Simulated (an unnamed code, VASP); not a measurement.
# Two plane-wave programs on Rh

Contents of INCAR:

```
SYSTEM = Rh
PREC = Accurate ; ENCUT = 600
EDIFF = 1E-7 ; ISMEAR = 0
SIGMA = 0.1 ; LREAL = .False.
LASPH = .True. ; NELM = 100
ALGO = Normal ; ISIF = 3
LWAVE = .False. ; LCHARG = .False.
GGA = PE ; IBRION = 2
NSW = 90 ; EDIFFG = -0.04
```

Contents of KPOINTS:

```
regular mesh
0
Gamma
  4 4 4
  0 0 0
```

The input POSCAR:

```
Rh
1.0
    4.4331410582      0.0000000000      0.0000000000
    0.0000000000      4.4331410582      0.0000000000
    0.0000000000      0.0000000000      4.4331410582
Rh
6
Direct
    0.0000000000      0.5000000000      0.2500000000
    0.0000000000      0.5000000000      0.7500000000
    0.2500000000      0.0000000000      0.5000000000
    0.5000000000      0.2500000000      0.0000000000
    0.5000000000      0.7500000000      0.0000000000
    0.7500000000      0.0000000000      0.5000000000
```

Input for the unnamed code:

```yaml
crystal:
  lattice:
    - [4.4331410582, 0.0, 0.0]
    - [0.0, 4.4331410582, 0.0]
    - [0.0, 0.0, 4.4331410582]
  atoms:
    - { symbol: Rh, position: [0.0, 0.5, 0.25] }
    - { symbol: Rh, position: [0.0, 0.5, 0.75] }
    - { symbol: Rh, position: [0.25, 0.0, 0.5] }
    - { symbol: Rh, position: [0.5, 0.25, 0.0] }
    - { symbol: Rh, position: [0.5, 0.75, 0.0] }
    - { symbol: Rh, position: [0.75, 0.0, 0.5] }
basis:
  ecutwfc: 420
kpoints:
  mp_grid: { grid: [4, 4, 4] }
hamiltonian:
  xc: pbe
scf:
  occupations: { method: gaussian, width: 0.1 }
  lower_state_search: "off"
output:
  forces: true
  stress: true
  eigenvalues: true
relax:
  adjacent_minimum: "off"
  f_tol: 0.04
  max_steps: 70
  cell: { stress_tol: 0.4 }
```

Alike in both runs: task relaxation of cell and atoms; functional PBE; k mesh 4 × 4 × 4; occupations gaussian, width 0.1 eV; no spin polarisation.

|  | VASP | unnamed code |
| --- | --- | --- |
| version | VASP 6.6.1 | unnamed code |
| potentials or method | VASP PAW PBE potentials, release 64 (Rh_pv), cutoff 600 eV | scalar-relativistic, plane waves, PAW |
| valence electrons in the cell | 90 | 102 |

The unnamed code gave:

* gap on the k mesh at the Fermi level, each at its own relaxed structure (eV): none
* relaxed volume (Å³/atom): 16.90
* relaxed cell length with the largest relative difference (Å): 4.663

Task: Which values does VASP return?

Result: gap on the k mesh at the Fermi level, each at its own relaxed structure (eV): none; relaxed volume (Å³/atom): 16.91; relaxed cell length with the largest relative difference (Å): 4.665.

A gap of «none» marks a metal or a gap that the smearing closes. VASP's potentials hold 90 valence electrons a cell and the unnamed code's 102, so a difference there can come from the potentials and not from the codes.

Noted on VASP's run: the volume moved by over 15 %.
